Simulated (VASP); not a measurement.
A run of VASP 6.6.1 is set up as follows.

The input INCAR:

```
SYSTEM = Co
PREC = Accurate
ENCUT = 690
EDIFF = 1E-6
ISMEAR = -1
SIGMA = 0.1
LREAL = .False.
LASPH = .True.
NELM = 120
ALGO = Normal
ISIF = 2
LWAVE = .False.
LCHARG = .False.
GGA = PE
NBANDS = 24
GGA_COMPAT = .False.
```

The input KPOINTS:

```
regular mesh
0
Gamma
  7 7 4
  0 0 0
```

File POSCAR:

```
Co
1.0
    2.4583936733      0.0000000000      0.0000000000
   -1.2291968366      2.1290313736      0.0000000000
    0.0000000000      0.0000000000      3.9606917934
Co
2
Direct
    0.3333333333      0.6666666667      0.2500000000
    0.6666666667      0.3333333333      0.7500000000
```

Potentials or basis: VASP PAW PBE potentials, release 64 (Co_sv).

Launch:

```console
$ cat potpaw_PBE.64/Co_sv/POTCAR > POTCAR
$ mpirun -np 1 vasp_std > vasp.out
```

(1) What does it give for the band gap on the k mesh?

(2) Predict the pressure.

## Answers

(1) zero (bands 17 and 18 overlap by 1.50 eV).

(2) -2.1 GPa.

Caveat: the k points lie up to 0.42 Å⁻¹ apart, too coarse for converged energies and pressures of a metal; the run has no spin polarisation.

The PBE single point behind this (2 atoms in its input) took 22 s of wall time on one MPI rank of AMD EPYC 7R13 (Zen 3). The host was shared with other jobs, which can slow a run.
